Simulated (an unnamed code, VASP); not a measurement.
Two plane-wave programs on Hf

Contents of INCAR:

```
SYSTEM = Hf
PREC = Accurate
ENCUT = 520
EDIFF = 1E-7
ISMEAR = -1
SIGMA = 0.1
LREAL = .FALSE.
LASPH = .TRUE.
NELM = 100
ALGO = Normal
ISIF = 2
LWAVE = .FALSE.
LCHARG = .TRUE.
LELF = .TRUE.
LVHAR = .TRUE.
NBANDS = 17
```

KPOINTS

```
Automatic mesh
0
G
  19 19 11
  0 0 0
```

The input POSCAR:

```
Hf
1.0
    2.9883103283      0.0000000000      0.0000000000
   -1.4941551641      2.5879526587      0.0000000000
    0.0000000000      0.0000000000      4.7411553234
Hf
2
Direct
    0.3333333333      0.6666666667      0.2500000000
    0.6666666667      0.3333333333      0.7500000000
```

Input for the unnamed code:

```yaml
crystal:
  lattice:
    - [2.9883103273, 0.0, 0.0]
    - [-1.4941551637, 2.5879526579, 0.0]
    - [0.0, 0.0, 4.7411553239]
  atoms:
    - { symbol: Hf, position: [0.3333333333, 0.6666666667, 0.25] }
    - { symbol: Hf, position: [0.6666666667, 0.3333333333, 0.75] }
hamiltonian:
  xc: lda
  pseudopotentials:
    kind: paw
    paw:
      Hf: "pseudopotentials/Hf.paw"
basis:
  ecutwfc: 420
  fft_grid_basis: typed
kpoints:
  mp_grid: { grid: [19, 19, 11], shift: [0, 0, 0] }
magnetization:
  spin_polarized: false
scf:
  occupations: { method: fermi_dirac, width: 0.1 }
output:
  stress: true
```

Alike in both runs: task single point; functional LDA; k mesh 19 × 19 × 11; occupations fermi-dirac, width 0.1 eV; no spin polarisation.

|  | VASP | unnamed code |
| --- | --- | --- |
| version | VASP 6.6.1 | unnamed code |
| potentials or method | VASP PAW LDA potentials, release 64 (Hf_pv) | plane waves (420 eV) with PAW, scalar-relativistic |
| plane-wave cutoff (eV) | 520 | 420 |
| valence electrons in the cell | 20 | 52 |

The unnamed code gave:

- pressure (GPa): 19.1
- traceless stress, the component that is largest in VASP (GPa): 1.20

Task: What did VASP give for the same quantities?

Result: Pressure (GPa): 19.3; traceless stress, the component that is largest in VASP (GPa): 1.19.

The unnamed code warns that its potentials were made for another functional, while VASP's fit it. LDA's correlation is that of Perdew and Zunger in VASP and of Perdew and Wang (1992) in the unnamed code. VASP's potentials hold 20 valence electrons a cell and the unnamed code's 52, so a difference there can come from the potentials and not from the codes.

Spin-orbit coupling is off throughout.
